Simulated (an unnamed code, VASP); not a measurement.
# One calculation of InAs, two programs

```
CELL_PARAMETERS angstrom
4.37484 0.00000 0.00000
0.00000 6.18695 0.00000
0.00000 0.00000 18.18740
ATOMIC_POSITIONS crystal
In 0.00000 0.83872 0.48193
In 0.50000 0.33852 0.51804
As 0.50000 0.66138 0.42458
As 0.00000 0.16138 0.57546
```

Alike in both runs: functional PBE; k mesh 6 × 4 × 1; occupations fermi-dirac, width 0.02 eV; no spin polarisation.

The unnamed code relaxed the structure, and its values are those at the end. VASP's run is a single point on that final structure, the one shown.

```csv
,VASP,unnamed code
version,VASP 6.6.1,unnamed code
potentials or method,"VASP PAW PBE potentials, release 64 (In_d, As), cutoff 520 eV","all-electron LAPW, scalar-relativistic"
```

The unnamed code gave:

| Item | Value |
| --- | --- |
| gap on the k mesh at the Fermi level (eV) | 1.54 |
| rms of the force components (eV/Å) | 0.002 |

Task: Which values does VASP return?

Result: gap on the k mesh at the Fermi level (eV): 1.53; rms of the force components (eV/Å): 0.004.

The unnamed code ran all-electron here, and VASP with PAW potentials.

Cost of the runs:

|  | unnamed code | VASP |
| --- | --- | --- |
| wall time | 283 s | not given |
| run on | 1 thread | 1 core |
| processor | Arm Neoverse V1 | Intel Xeon Platinum 8488C (Sapphire Rapids) |
| launch command | `dft run input.yaml --threads 1 --pin off --max-ram 3584MiB --backend cpu --events-out ev --progress --plain --runs-dir out` | `mpirun -np 1 vasp_std > vasp.out` |

Each time is that of a single run on a shared host, so it is rough. The unnamed code's time covers its whole relaxation, of 2 steps. The unnamed code was a development build.
